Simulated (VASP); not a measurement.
# La2PI2 (P-3m1) in VASP: single point with LDA

Aim: the single point of La2PI2 with LDA.

Everything below comes from runs of VASP 6.6.1. Logs are shortened: lines on timing, memory, paths and dates and some standing lists are left out, and cuts for length are marked.

## 1. The cell of the first run

The structure is trigonal, space group P-3m1 (No. 164). Conventional cell: a = 4.341 Å, b = 4.341 Å, c = 11.072 Å, α = 90.00°, β = 90.00°, γ = 120.00°. Within 3.9 Å of La (site symmetry 3m) lie 3 P at 2.98 Å and 3 I at 3.29 Å. Within 3.9 Å of P (site symmetry -3m) lie 6 La at 2.98 Å. Within 4.6 Å of I (site symmetry 3m) lie 3 La at 3.29 Å and 9 I at 4.34 to 4.37 Å and 3 P at 4.51 Å.

## 2. Single point, LDA

File INCAR:

```
SYSTEM = La2PI2
PREC = Accurate ; ENCUT = 500
EDIFF = 1E-6 ; ISMEAR = -1
SIGMA = 0.1 ; LREAL = .False.
LASPH = .True. ; NELM = 200
ALGO = Normal ; ISIF = 2
LWAVE = .False. ; LCHARG = .True.
GGA = CA ; LELF = .True.
LVHAR = .True. ; NBANDS = 28
GGA_COMPAT = .False. ; LMAXMIX = 6
```

File KPOINTS:

```
Automatic mesh
0
Gamma
  6 6 2
  0 0 0
```

File POSCAR:

```
La2PI2
1.0
    4.3405848100      0.0000000000      0.0000000000
   -2.1702924000      3.7590567100      0.0000000000
    0.0000000000      0.0000000000     11.0718334200
La P I
2 1 2
Direct
    0.3333333333      0.6666666667      0.8545890200
    0.6666666667      0.3333333333      0.1454109800
    0.0000000000      0.0000000000      0.0000000000
    0.6666666667      0.3333333333      0.6616501300
    0.3333333333      0.6666666667      0.3383498700
```

Potentials or basis: VASP PAW LDA potentials, release 64 (La, P, I).

Run with:

```
$ cat potpaw_LDA.64/La/POTCAR potpaw_LDA.64/P/POTCAR potpaw_LDA.64/I/POTCAR > POTCAR
$ mpirun -np 1 vasp_std > vasp.out
```

OUTCAR:

```text
SYSTEM = La2PI2
   PREC = Accurate
   ENCUT = 500
   EDIFF = 1E-6
   ISMEAR = -1
   LREAL = .False.
   LASPH = .True.
   NELM = 200
   ISIF = 2
   GGA = CA

 ion  position               nearest neighbor table
   1  0.333  0.667  0.855-   3 2.98   3 2.98   3 2.98   4 3.29   4 3.29   4 3.29
   2  0.667  0.333  0.145-   3 2.98   3 2.98   3 2.98   5 3.29   5 3.29   5 3.29
   3  0.000  0.000  0.000-   1 2.98   2 2.98   1 2.98   2 2.98   2 2.98   1 2.98
   4  0.667  0.333  0.662-   1 3.29   1 3.29   1 3.29
   5  0.333  0.667  0.338-   2 3.29   2 3.29   2 3.29

  LATTYP: Found a hexagonal cell.
 ALAT       =     4.3405848100
 C/A-ratio  =     2.5507699779

  Lattice vectors:

 A1 = (   4.3405848100,   0.0000000000,   0.0000000000)
 A2 = (  -2.1702924000,   3.7590567100,   0.0000000000)
 A3 = (   0.0000000000,   0.0000000000,  11.0718334200)

Analysis of symmetry for initial positions (statically):
=====================================================================
 Subroutine PRICEL returns:
 Original cell was already a primitive cell.

 Routine SETGRP: Setting up the symmetry group for a
 hexagonal supercell.

 Subroutine GETGRP returns: Found 12 space group operations
 (whereof 12 operations were pure point group operations)
 out of a pool of 24 trial point group operations.

The static configuration has the point symmetry D_3d.

Analysis of symmetry for dynamics (positions and initial velocities):
=====================================================================
 Subroutine PRICEL returns:
 Original cell was already a primitive cell.

 Routine SETGRP: Setting up the symmetry group for a
 hexagonal supercell.

 Subroutine GETGRP returns: Found 12 space group operations
 (whereof 12 operations were pure point group operations)
 out of a pool of 24 trial point group operations.

The dynamic configuration has the point symmetry D_3d.

 Subroutine INISYM returns: Found 12 space group operations
 (whereof 12 operations are pure point group operations),
 and found     1 'primitive' translations

----------------------------------------------------------------------------------------

                                     Primitive cell

  volume of cell :     180.6536

[... 79 lines left out ...]
   LSORBIT =      F    spin-orbit coupling
   LASPH  =      T    aspherical Exc in radial PAW
   ENCUT  =  500.0 eV  36.75 Ry    6.06 a.u.   7.91  7.91 20.19*2*pi/ulx,y,z
   NELM   =    200;   NELMIN=  2; NELMDL= -5     # of ELM steps
   EDIFF  = 0.1E-05   stopping-criterion for ELM
   LREAL  =      F    real-space projection
   EDIFFG = 0.1E-04   stopping-criterion for IOM
   NSW    =      0    number of steps for IOM
   IBRION =     -1    ionic relax: 0-MD 1-quasi-New 2-CG
   NFREE  =      0    steps in history (QN), initial steepest desc. (CG)
   ISIF   =      2    stress and relaxation
   ISYM   =      2    0-nonsym 1-usesym 2-fastsym
   POTIM  = 0.5000    time-step for ionic-motion
   TEBEG  =    0.0;   TEEND  =   0.0 temperature during run
   PSTRESS=    0.0 pullay stress
   NELECT =      41.0000    total number of electrons
   NUPDOWN=      -1.0000    fix difference up-down
   EMIN   =  10.00;   EMAX   =-10.00  energy-range for DOS
   EFERMI =   0.00;   METHOD = LEGACY
   ISMEAR =    -1;   SIGMA  =   0.10  broadening in eV -4-tet -1-fermi 0-gaus
   EFERMI_NEDOS =   21; number of points for ismear=-14 and -15
   IALGO  =     38    algorithm
   IMIX   =      4    mixing-type and parameters
     AMIX     =   0.40;   BMIX     =  1.00
     AMIX_MAG =   1.60;   BMIX_MAG =  1.00
  volume/ion in A,a.u.               =      36.13       243.82
  Fermi-wavevector in a.u.,A,eV,Ry     =   0.998590  1.887062 13.567486  0.997182
  Thomas-Fermi vector in A             =   2.130824
   LORBIT       =      0    0 simple, 1 ext, 2 COOP (PROOUT), +10 PAW based schemes
   GGA     = CA    functional components
   LHFCALC =     F    Hartree Fock is set to
   AEXX    =    0.0000 exact exchange contribution
   IVDW    =     0    specifies the selected vdW correction
   LEPSILON=     F    determine dielectric tensor
   LRPA    =     F    only Hartree local field effects (RPA)
 non-spin polarized calculation
  energy-cutoff  :      500.00
  volume of cell :      180.65
 maximum number of plane-waves:      4632
 NGX is ok and might be reduce to    32

 number of electron      41.0000001 magnetization

 Free energy of the ion-electron system (eV)
  ---------------------------------------------------
  ext. energy  EPLUGINS =         0.00000000
  ---------------------------------------------------
  free energy    TOTEN  =       -29.10025374 eV

  energy without entropy =      -29.02629312  energy(sigma->0) =      -29.06327343

 E-fermi :   5.5624     XC(G=0):  -8.9759

 val. band max:        5.5347795007   @ k =   0.3333   0.1667   0.5000
 cond. band min:       5.6797401414   @ k =   0.1667   0.1667   0.5000
 fundamental gap:      0.1449606407
 Fermi energy:         5.5623823677

 k-point     1 :       0.0000    0.0000    0.0000
  band No.  band energies     occupation
      1     -27.2896      2.00000
      2     -27.2500      2.00000
      3     -11.4411      2.00000
      4     -11.0326      2.00000
      5     -10.9228      2.00000
      6     -10.9228      2.00000
[... 423 lines left out ...]
     27       7.1322      0.00000
     28       7.1854      0.00000

------------------------ aborting loop because EDIFF is reached ----------------------------------------

  FORCE on cell =-STRESS in cart. coord.  units (eV):
  Direction    XX          YY          ZZ          XY          YZ          ZX
  --------------------------------------------------------------------------------------
  -------------------------------------------------------------------------------------
  Total       -3.3345527     -3.3345527     -3.3932763     -0.0000000      0.0000000     -0.0000000
  in kB      -29.5734164    -29.5734163    -30.0942231     -0.0000000      0.0000000     -0.0000000
  external PRESSURE =     -29.7470186 kB  Pullay stress =       0.0000000 kB

 VOLUME and BASIS-vectors are now :
 -----------------------------------------------------------------------------
  energy-cutoff  :      500.00
  volume of cell :      180.65
      direct lattice vectors                 reciprocal lattice vectors
     4.340584810  0.000000000  0.000000000     0.230383703  0.133012093  0.000000000
    -2.170292400  3.759056710  0.000000000     0.000000000  0.266024186  0.000000000
     0.000000000  0.000000000 11.071833420     0.000000000  0.000000000  0.090319278

 POSITION                                       TOTAL-FORCE (eV/Angst)
 -----------------------------------------------------------------------------------
      0.00000      2.50604      9.46187         0.000000     -0.000000      0.012588
      2.17029      1.25302      1.60997        -0.000000      0.000000     -0.012588
      0.00000      0.00000      0.00000        -0.000000      0.000000      0.000000
      2.17029      1.25302      7.32568        -0.000000      0.000000      0.326148
      0.00000      2.50604      3.74615        -0.000000     -0.000000     -0.326148
 -----------------------------------------------------------------------------------
    total drift:                               -0.000000      0.000000     -0.000000

  FREE ENERGIE OF THE ION-ELECTRON SYSTEM (eV)
  ---------------------------------------------------
  free  energy   TOTEN  =       -29.1002537358 eV

  energy  without entropy=      -29.0262931217  energy(sigma->0) =      -29.06327343
```

stdout:

```text
POSCAR found type information on POSCAR LaP I
 POSCAR found :  3 types and       5 ions
 scaLAPACK will be used
 LDA part: xc-table for (Slater(with rela. corr.)+CA(PZ))
 , standard interpolation
 POSCAR, INCAR and KPOINTS ok, starting setup
 FFT: planning ... GRIDC
 FFT: planning ... GRID_SOFT
 FFT: planning ... GRID
 WAVECAR not read
 entering main loop
```

It took 71 s on 1 thread of Intel Xeon 8481C, shared host; peak memory 0.27 GiB.

Results:

```yaml
Free_energy: -29.1003 eV
Pressure: -3.0 GPa
Largest_force: 0.326 eV/Å
Band_gap_on_the_k_mesh: zero (an odd number of electrons rules out a gap without spin polarisation)
```

Forces in eV/Å, atoms in the order of the input:
```
La   0.000  0.000  0.013
La   0.000  0.000 -0.013
P    0.000  0.000  0.000
I    0.000  0.000  0.326
I    0.000  0.000 -0.326
```

Caveat: spin-orbit coupling is left out, which moves the levels of the heavy elements; an odd number of electrons without spin polarisation forces a metal; a magnetic or distorted state may lie lower.

The gap in the log of VASP goes by the Fermi energy; the results here count the filled bands.